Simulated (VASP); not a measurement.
A run of VASP 6.6.1 is set up as follows.

Contents of INCAR:

```
PREC = Accurate
ENCUT = 520
EDIFF = 1E-6
ISMEAR = 0
SIGMA = 0.1
LREAL = F
LASPH = T
NELM = 200
ALGO = Normal
ISIF = 2
LWAVE = F
LCHARG = F
ISPIN = 2
MAGMOM = 2.56 2.74 2.67 2.6 0.32 0.4 0.41 0.36 2
LORBIT = 11
LMAXMIX = 4
LDIPOL = T
IDIPOL = 3
DIPOL = 0.5 0.5 0.483
GGA = PS
NBANDS = 63
GGA_COMPAT = F
NELMDL = -8
```

Contents of KPOINTS:

```
regular mesh
0
Gamma
  10 10 1
```

The input POSCAR:

```
Co4O5
1.0
    2.9464519461      0.0000000000      0.0000000000
    0.0000000000      2.9464519461      0.0000000000
    0.0000000000      0.0000000000     25.2503684546
Co O
4 5
Direct
    0.5000000000      0.5000000000      0.3366287512
    0.0000000000      0.0000000000      0.4191406621
    0.5000000000      0.5000000000      0.5109491782
    0.0000000000      0.0000000000      0.5819236396
    0.0000000000      0.0000000000      0.3366287512
    0.5000000000      0.5000000000      0.4191406621
    0.0000000000      0.0000000000      0.5013158959
    0.5000000000      0.5000000000      0.5909722610
    0.5000000000      0.5000000000      0.6477126707
```

Potentials or basis: VASP PAW PBE potentials, release 64 (Co_sv, O).

The run is started by

```console
$ cat potpaw_PBE.64/Co_sv/POTCAR potpaw_PBE.64/O/POTCAR > POTCAR
$ mpirun -np 1 vasp_std > vasp.out
```

(1) Estimate the largest force.

(2) Predict the net moment.

(3) Predict the site moments.

Answers

(1) 1.416 eV/Å.

(2) 10.95 μB per cell.

(3) Co +2.37, +2.45, +2.35, +2.13; O +0.26, +0.32, +0.30, +0.17, +0.16 μB.

Caveat: the PAW data sets were made with another functional, which shifts forces and pressure a little.

Cost: the PBEsol single point behind this (9 atoms in its input) needed 20 min of wall time on one MPI rank of Intel Xeon 6975P-C (Granite Rapids). The host was shared with other jobs.
